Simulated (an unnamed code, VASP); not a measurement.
AgPAu3 in VASP and in the unnamed code

```
Ag P Au
1.0
     4.44018    0.00000    0.00000
     0.00000    4.44018    0.00000
     0.00000    0.00000    4.44018
Ag P Au
1 1 3
Direct
  0.00000 0.00000 0.00000
  0.50000 0.50000 0.50000
  0.00000 0.50000 0.50000
  0.50000 0.00000 0.50000
  0.50000 0.50000 0.00000
```

Change from the starting cell: species swapped into the Mn3SnN type (Pm-3m, No. 221).

Alike in both runs: task relaxation of cell and atoms; functional PBE; k mesh 4 × 4 × 4; occupations gaussian, width 0.1 eV; no spin polarisation.

|  | VASP | unnamed code |
| --- | --- | --- |
| version | VASP 6.6.1 | unnamed code |
| potentials or method | VASP PAW PBE potentials, release 64 (Ag, P, Au) | scalar-relativistic, plane waves, PAW |
| plane-wave cutoff (eV) | 600 | 420 |
| valence electrons in the cell | 49 | 81 |

The unnamed code gave:

- gap on the k mesh at the Fermi level, each at its own relaxed structure (eV): none
- relaxed volume (Å³/atom): 21.21
- relaxed length of the cell vector where the two differ most in proportion (Å): 4.733

**Question.** Estimate VASP's values.

**Answer.** gap on the k mesh at the Fermi level, each at its own relaxed structure (eV): none; relaxed volume (Å³/atom): 21.24; relaxed length of the cell vector where the two differ most in proportion (Å): 4.736.

A gap of «none» marks a metal or a gap that the smearing closes. VASP's potentials hold 49 valence electrons a cell and the unnamed code's 81, so a difference there can come from the potentials and not from the codes.

Spin-orbit coupling is off throughout. Noted on VASP's run: the volume moved by over 15 %.

Time and hardware:

|  | VASP | unnamed code |
| --- | --- | --- |
| wall time | not given | 12 s |
| run on | 1 core | 1 thread |
| processor | Intel Xeon 8259CL | Arm Neoverse V2 |
| launch command | `mpirun -np 1 vasp_std > vasp.out` | `dft run input.yaml --threads 1 --pin off --max-ram 2048MiB --backend cpu --events-out ev --progress --plain --runs-dir out` |

Each time is that of a single run on a shared host, so it is rough. The unnamed code's time covers its whole relaxation, of 5 steps. The unnamed code was a development build. These times show the scale of the cost.
